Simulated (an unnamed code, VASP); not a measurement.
## One calculation of Si16C, two programs

```
Si C
1.0
     0.00000    5.43000    5.43000
     5.43000    0.00000    5.43000
     5.43000    5.43000    0.00000
Si C
16 1
Direct
  0.01511 0.99107 0.97813
  0.12024 0.12485 0.11332
  0.99545 0.97732 0.48013
  0.14838 0.09836 0.60308
  0.00850 0.49805 0.98767
  0.13187 0.61655 0.11926
  0.01699 0.47301 0.49345
  0.13253 0.61008 0.61430
  0.47939 0.97301 0.06920
  0.64122 0.12685 0.11243
  0.54537 0.97876 0.47917
  0.56481 0.15480 0.71366
  0.50531 0.50011 0.98771
  0.63586 0.60526 0.12446
  0.49973 0.50306 0.49912
  0.64374 0.61104 0.61445
  0.72665 0.97887 0.56633
```

Alike in both runs: functional LDA; k mesh 2 × 2 × 2; occupations gaussian, width 0.02 eV; collinear spin.

The unnamed code relaxed the structure, and its values are those at the end. VASP's run is a single point on that final structure, the one shown.

|  | VASP | unnamed code |
| --- | --- | --- |
| version | VASP 6.6.1 | unnamed code |
| potentials or method | VASP PAW LDA potentials, release 64 (Si, C), cutoff 520 eV | scalar-relativistic, plane waves, PAW |
| valence electrons in the cell | 68 | 68 |

|  | VASP | unnamed code | unnamed code less VASP |
| --- | --- | --- | --- |
| rms of the force components (eV/Å) | 0.009 | 0.006 | -0.0029 |
| net moment per atom (μB) | 0.00 | 0.00 | 0.000 |

LDA's correlation is that of Perdew and Zunger in VASP and of Perdew and Wang (1992) in the unnamed code. The unnamed code's warnings: filled band counts differ across k points, seeded moment not kept.

The k mesh is coarse, so the values compare programs but aren't converged.

Time and hardware:

- unnamed code: 88 s of wall time on 2 threads of an Arm Neoverse V1, started by `dft run input.yaml --threads 2 --pin off --max-ram 5120MiB --backend cpu --events-out ev --progress --plain --runs-dir out`.

Each run was timed once on a shared host, so it is rough. The unnamed code's time covers its whole relaxation, of 12 steps. The unnamed code was a development build.
